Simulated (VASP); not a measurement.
A run of VASP 6.6.1 is set up as follows.

INCAR

```
SYSTEM = CuO
AGGAC    = 1.0          
AGGAX    = 1.0          
ALDAC    = 0.0          
ALDAX    = 1.0          
ALGO     = Normal         ! electronic algorithm
EDIFF    = 1E-6           ! SCF threshold, eV
ENCUT    = 820            ! plane-wave cutoff, eV
GGA      = B5             ! functional
GGA_COMPAT= .False.      
ISIF     = 2              ! what is computed and relaxed
ISMEAR   = -1             ! smearing method
LASPH    = .True.         ! aspherical terms in the spheres
LCHARG   = .False.        ! write CHGCAR
LREAL    = .False.        ! projectors in reciprocal space
LWAVE    = .False.        ! write WAVECAR
NBANDS   = 20             ! bands
NELM     = 120            ! most SCF steps
PREC     = Accurate       ! precision mode
SIGMA    = 0.05           ! smearing width, eV
```

KPOINTS

```
k-points
0
Gamma
  11 11 11
  0 0 0
```

File POSCAR:

```
CuO
1.0
    0.0000000000      2.1305773621      2.1305773621
    2.1305773621      0.0000000000      2.1305773621
    2.1305773621      2.1305773621      0.0000000000
Cu O
1 1
Direct
    0.0294977200      0.0281008700      0.9080259900
    0.4705022800      0.4718991300      0.5919740100
```

Potentials or basis: VASP PAW PBE potentials, release 64 (Cu_sv_GW, O).

Run with:

```sh
$ cat potpaw_PBE.64/Cu_sv_GW/POTCAR potpaw_PBE.64/O/POTCAR > POTCAR
$ mpirun -np 1 vasp_std > vasp.out
```

Question: What does it give for the largest force?

Answer: 0.932 eV/Å.

Question: Predict the pressure.

Answer: 21.4 GPa.

Forces on the atoms (eV/Å):
```
Cu   0.622  0.567 -0.400
O   -0.622 -0.567  0.400
```

Caveat: the cell stands under pressure; the PAW data sets were made with another functional, which shifts forces and pressure a little; an odd number of electrons without spin polarisation forces a metal; a magnetic or distorted state may lie lower.

The BLYP single point behind this (2 atoms in its input) took 7.8 min of wall time on one MPI rank of Intel Xeon Platinum 8259CL (Skylake/Cascade Lake). The host was shared with other jobs, which can slow a run.
